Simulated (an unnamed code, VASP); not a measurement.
## One calculation of Hf2ZrS6, two programs

```
CELL_PARAMETERS angstrom
3.57705 0.00000 0.00000
-1.78852 3.09781 0.00000
0.00000 0.00000 17.85414
ATOMIC_POSITIONS crystal
Zr 0.00000 0.00000 0.50000
Hf 0.00000 0.00000 0.83333
Hf 0.00000 0.00000 0.16667
S 0.66667 0.33333 0.08798
S 0.66667 0.33333 0.42132
S 0.66667 0.33333 0.75465
S 0.33333 0.66667 0.91202
S 0.33333 0.66667 0.24535
S 0.33333 0.66667 0.57868
```

Alike in both runs: task single point; functional PBE; k mesh 6 × 6 × 1; occupations gaussian, width 0.1 eV; no spin polarisation.

|  | VASP | unnamed code |
| --- | --- | --- |
| version | VASP 6.6.1 | unnamed code |
| potentials or method | VASP PAW PBE potentials, release 64 (Zr_sv, Hf_pv, S) | scalar-relativistic, plane waves, PAW |
| plane-wave cutoff (eV) | 520 | 420 |
| valence electrons in the cell | 68 | 100 |

The unnamed code gave:

* gap on the k mesh at the Fermi level (eV): 1.08
* least direct gap on the mesh (eV): 1.64
* pressure (GPa): 8.3
* traceless stress, the component that is largest in VASP (GPa): -0.45
* rms of the force components (eV/Å): 0.458

**Question.** What did VASP give for the same quantities?

**Answer.** gap on the k mesh at the Fermi level (eV): 1.09; least direct gap on the mesh (eV): 1.66; pressure (GPa): 7.9; traceless stress, the component that is largest in VASP (GPa): -0.39; rms of the force components (eV/Å): 0.441.

Atom by atom the forces differ by 0.025 eV/Å (rms over components). The functional is the same, so the differences come from potentials, cutoffs and numerics. VASP's potentials hold 68 valence electrons a cell and the unnamed code's 100, so a difference there can come from the potentials and not from the codes.

Spin-orbit coupling is off throughout.

Cost of the runs:

- unnamed code: 4.5 s of wall time on 1 thread of an Arm Neoverse V2, started by `dft run input.yaml --threads 1 --pin off --max-ram 2560MiB --backend cpu --events-out ev --progress --plain --runs-dir out`.

Each time is that of a single run on a host shared with other jobs, which can slow it. A time includes anything else that the run computed. The unnamed code was a development build. These times show the scale of the cost.
